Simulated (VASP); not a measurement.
# Co2Si3Ru (P4/mmm) in VASP: single point with PBE

Aim: the single point of Co2Si3Ru with PBE.

Program: VASP 6.6.1. These are calculated values, not measurements. Logs are shortened: lines on timing, memory, paths and dates and some standing lists are left out, and cuts for length are marked.

**1. The cell of the first run**

The structure is tetragonal, space group P4/mmm (No. 123). Conventional cell: a = 2.889 Å, b = 2.889 Å, c = 8.206 Å, α = 90.00°, β = 90.00°, γ = 90.00°. Co (site symmetry 4mm) has 8 Si at 2.42 to 2.43 Å and 5 Co at 2.61 to 2.89 Å and 1 Ru at 2.80 Å within 3.2 Å. Within 3.2 Å of Si (site symmetry 4/mmm) lie 8 Co at 2.42 Å and 6 Si at 2.62 to 2.89 Å. Within 3.2 Å of Si (site symmetry 4mm) lie 4 Co at 2.43 Å and 4 Ru at 2.52 Å and 6 Si at 2.62 to 2.97 Å. Ru (site symmetry 4/mmm) has 8 Si at 2.52 Å and 2 Co at 2.80 Å and 4 Ru at 2.89 Å within 3.3 Å.

**2. Single point, PBE**

Contents of INCAR:

```
  PREC = Accurate
  ENCUT = 520
  EDIFF = 1E-6
  ISMEAR = 0
  SIGMA = 0.1
  LREAL = F
  LASPH = T
  NELM = 100
  ALGO = Normal
  ISIF = 2
  LWAVE = F
  LCHARG = F
  GGA = PE
  NBANDS = 31
```

Contents of KPOINTS:

```
regular mesh
0
Gamma
  14 14 6
```

Contents of POSCAR:

```
Co2Si3Ru
1.0
    2.8887670124      0.0000000000      0.0000000000
    0.0000000000      2.8887670124      0.0000000000
    0.0000000000      0.0000000000      8.2059214018
Co Si Ru
2 3 1
Direct
    0.0000000000      0.0000000000      0.8408008803
    0.0000000000      0.0000000000      0.1591991197
    0.5000000000      0.5000000000      0.0000000000
    0.5000000000      0.5000000000      0.3191921316
    0.5000000000      0.5000000000      0.6808078684
    0.0000000000      0.0000000000      0.5000000000
```

Potentials or basis: VASP PAW PBE potentials, release 64 (Co, Si, Ru_pv).

Command:

```bash
> cat potpaw_PBE.64/Co/POTCAR potpaw_PBE.64/Si/POTCAR potpaw_PBE.64/Ru_pv/POTCAR > POTCAR
> mpirun -np 1 vasp_std > vasp.out
```

OUTCAR:

```text
PREC = Accurate
   ENCUT = 520
   EDIFF = 1E-6
   ISMEAR = 0
   LREAL = F
   LASPH = T
   NELM = 100
   ISIF = 2
   GGA = PE

 ion  position               nearest neighbor table
   1  0.000  0.000  0.841-   3 2.42   3 2.42   3 2.42   3 2.42   5 2.43   5 2.43   5 2.43   5 2.43
                             2 2.61   6 2.80
   2  0.000  0.000  0.159-   3 2.42   3 2.42   3 2.42   3 2.42   4 2.43   4 2.43   4 2.43   4 2.43
                             1 2.61   6 2.80
   3  0.500  0.500  0.000-   1 2.42   2 2.42   1 2.42   2 2.42   1 2.42   2 2.42   1 2.42   2 2.42
                             4 2.62   5 2.62
   4  0.500  0.500  0.319-   2 2.43   2 2.43   2 2.43   2 2.43   6 2.52   6 2.52   6 2.52   6 2.52
                             3 2.62   5 2.97
   5  0.500  0.500  0.681-   1 2.43   1 2.43   1 2.43   1 2.43   6 2.52   6 2.52   6 2.52   6 2.52
                             3 2.62   4 2.97
   6  0.000  0.000  0.500-   4 2.52   5 2.52   4 2.52   5 2.52   4 2.52   5 2.52   4 2.52   5 2.52
                             1 2.80   2 2.80

  LATTYP: Found a simple tetragonal cell.
 ALAT       =     2.8887670124
 C/A-ratio  =     2.8406310951

  Lattice vectors:

 A1 = (   2.8887670124,   0.0000000000,   0.0000000000)
 A2 = (   0.0000000000,   2.8887670124,   0.0000000000)
 A3 = (   0.0000000000,   0.0000000000,   8.2059214018)

Analysis of symmetry for initial positions (statically):
=====================================================================
 Subroutine PRICEL returns:
 Original cell was already a primitive cell.

 Routine SETGRP: Setting up the symmetry group for a
 simple tetragonal supercell.

 Subroutine GETGRP returns: Found 16 space group operations
 (whereof 16 operations were pure point group operations)
 out of a pool of 16 trial point group operations.

The static configuration has the point symmetry D_4h.

Analysis of symmetry for dynamics (positions and initial velocities):
=====================================================================
 Subroutine PRICEL returns:
 Original cell was already a primitive cell.

 Routine SETGRP: Setting up the symmetry group for a
 simple tetragonal supercell.

 Subroutine GETGRP returns: Found 16 space group operations
 (whereof 16 operations were pure point group operations)
 out of a pool of 16 trial point group operations.

The dynamic configuration has the point symmetry D_4h.

 Subroutine INISYM returns: Found 16 space group operations
 (whereof 16 operations are pure point group operations),
[... 102 lines left out ...]
   ENCUT  =  520.0 eV  38.22 Ry    6.18 a.u.   5.37  5.37 15.26*2*pi/ulx,y,z
   NELM   =    100;   NELMIN=  2; NELMDL= -5     # of ELM steps
   EDIFF  = 0.1E-05   stopping-criterion for ELM
   LREAL  =      F    real-space projection
   EDIFFG = 0.1E-04   stopping-criterion for IOM
   NSW    =      0    number of steps for IOM
[... 5 lines left out ...]
   TEBEG  =    0.0;   TEEND  =   0.0 temperature during run
   PSTRESS=    0.0 pullay stress
   NELECT =      44.0000    total number of electrons
   NUPDOWN=      -1.0000    fix difference up-down
   EMIN   =  10.00;   EMAX   =-10.00  energy-range for DOS
   EFERMI =   0.00;   METHOD = LEGACY
   ISMEAR =     0;   SIGMA  =   0.10  broadening in eV -4-tet -1-fermi 0-gaus
   EFERMI_NEDOS =   21; number of points for ismear=-14 and -15
   IALGO  =     38    algorithm
   IMIX   =      4    mixing-type and parameters
     AMIX     =   0.40;   BMIX     =  1.00
     AMIX_MAG =   1.60;   BMIX_MAG =  1.00
  volume/ion in A,a.u.               =      11.41        77.02
  Fermi-wavevector in a.u.,A,eV,Ry     =   1.412673  2.669565 27.152392  1.995645
  Thomas-Fermi vector in A             =   2.534397
   LORBIT       =      0    0 simple, 1 ext, 2 COOP (PROOUT), +10 PAW based schemes
   GGA     = PE    functional components
   LHFCALC =     F    Hartree Fock is set to
   AEXX    =    0.0000 exact exchange contribution
   IVDW    =     0    specifies the selected vdW correction
   LEPSILON=     F    determine dielectric tensor
   LRPA    =     F    only Hartree local field effects (RPA)
 non-spin polarized calculation
 Gauss-broadening in eV      SIGMA  =   0.10
  energy-cutoff  :      520.00
  volume of cell :       68.48
 maximum number of plane-waves:      1872
 NGX is ok and might be reduce to    24
   NGX = 11   NGY = 11   NGZ = 31

 number of electron      44.0000011 magnetization

 Free energy of the ion-electron system (eV)
  ---------------------------------------------------
  ext. energy  EPLUGINS =         0.00000000
  ---------------------------------------------------
  free energy    TOTEN  =       -42.37458280 eV

  energy without entropy =      -42.35826456  energy(sigma->0) =      -42.36642368

 E-fermi :  12.8232     XC(G=0): -13.0031

 val. band max:       12.8231985169   @ k =   0.5000   0.2857   0.5000
 cond. band min:      12.8441147497   @ k =   0.2143   0.0000   0.0000
 fundamental gap:      0.0209162329
 Fermi energy:        12.8232269064

 k-point     1 :       0.0000    0.0000    0.0000
  band No.  band energies     occupation
      1     -30.2149      2.00000
      2     -30.0018      2.00000
      3     -30.0018      2.00000
      4      -0.9625      2.00000
      5       1.1322      2.00000
      6       1.5215      2.00000
[... 805 lines left out ...]
     30      18.9665      0.00000
     31      19.2573      0.00000

 [... further k-points ...]

------------------------ aborting loop because EDIFF is reached ----------------------------------------

  FORCE on cell =-STRESS in cart. coord.  units (eV):
  Direction    XX          YY          ZZ          XY          YZ          ZX
  --------------------------------------------------------------------------------------
  -------------------------------------------------------------------------------------
  Total       -0.0188026     -0.0188026     -0.0165300      0.0000000     -0.0000000      0.0000000
  in kB       -0.4399215     -0.4399215     -0.3867495      0.0000000     -0.0000000      0.0000000
  external PRESSURE =      -0.4221975 kB  Pullay stress =       0.0000000 kB

 VOLUME and BASIS-vectors are now :
 -----------------------------------------------------------------------------
  energy-cutoff  :      520.00
  volume of cell :       68.48
      direct lattice vectors                 reciprocal lattice vectors
     2.888767012  0.000000000  0.000000000     0.346168450  0.000000000  0.000000000
     0.000000000  2.888767012  0.000000000     0.000000000  0.346168450  0.000000000
     0.000000000  0.000000000  8.205921402     0.000000000  0.000000000  0.121863219

 POSITION                                       TOTAL-FORCE (eV/Angst)
 -----------------------------------------------------------------------------------
      0.00000      0.00000      6.89955        -0.000000      0.000000      0.002722
      0.00000      0.00000      1.30638        -0.000000      0.000000     -0.002722
      1.44438      1.44438      0.00000        -0.000000      0.000000      0.000000
      1.44438      1.44438      2.61927        -0.000000     -0.000000     -0.011298
      1.44438      1.44438      5.58666         0.000000      0.000000      0.011298
      0.00000      0.00000      4.10296        -0.000000      0.000000      0.000000
 -----------------------------------------------------------------------------------
    total drift:                               -0.000000      0.000000      0.000000

  FREE ENERGIE OF THE ION-ELECTRON SYSTEM (eV)
  ---------------------------------------------------
  free  energy   TOTEN  =       -42.3745827955 eV

  energy  without entropy=      -42.3582645631  energy(sigma->0) =      -42.36642368
```

It took 5.2 min on 1 thread of AMD EPYC 7R43 (Zen 3), shared host; peak memory 0.36 GiB.

Results:

| Property | Result |
| --- | --- |
| Free energy | -42.3746 eV |
| Pressure | 0.0 GPa |
| Largest force | 0.011 eV/Å |
| Band gap on the k mesh | zero (bands 22 and 23 overlap by 1.06 eV) |

Forces in eV/Å, atoms in the order of the input:
```
Co   0.000  0.000  0.003
Co   0.000  0.000 -0.003
Si   0.000  0.000  0.000
Si   0.000  0.000 -0.011
Si   0.000  0.000  0.011
Ru   0.000  0.000  0.000
```

Levels at points of the mesh, in eV from the Fermi level:
```csv
k point,band 19,band 20,band 21,band 22,band 23,band 24,band 25,band 26
"(0.00, 0.00, 0.00)",-1.02,-1.02,-0.59,0.08,0.68,2.23,2.23,4.19
"(0.50, 0.00, 0.00)",-1.98,-1.97,-0.82,-0.43,-0.41,1.05,2.43,3.57
"(0.50, 0.50, 0.00)",-0.56,-0.51,-0.14,0.13,0.13,0.70,0.70,0.88
"(0.00, 0.00, 0.50)",-1.33,-1.21,-0.59,0.42,1.08,2.72,3.17,3.17
"(0.50, 0.00, 0.50)",-2.12,-1.30,-1.21,-0.42,-0.40,0.97,2.08,3.17
"(0.50, 0.50, 0.50)",-0.97,-0.56,-0.51,-0.16,0.88,1.00,1.46,1.56
```

Caveat: the run has no spin polarisation.

The gap in the log of VASP goes by the Fermi energy; the results here count the filled bands.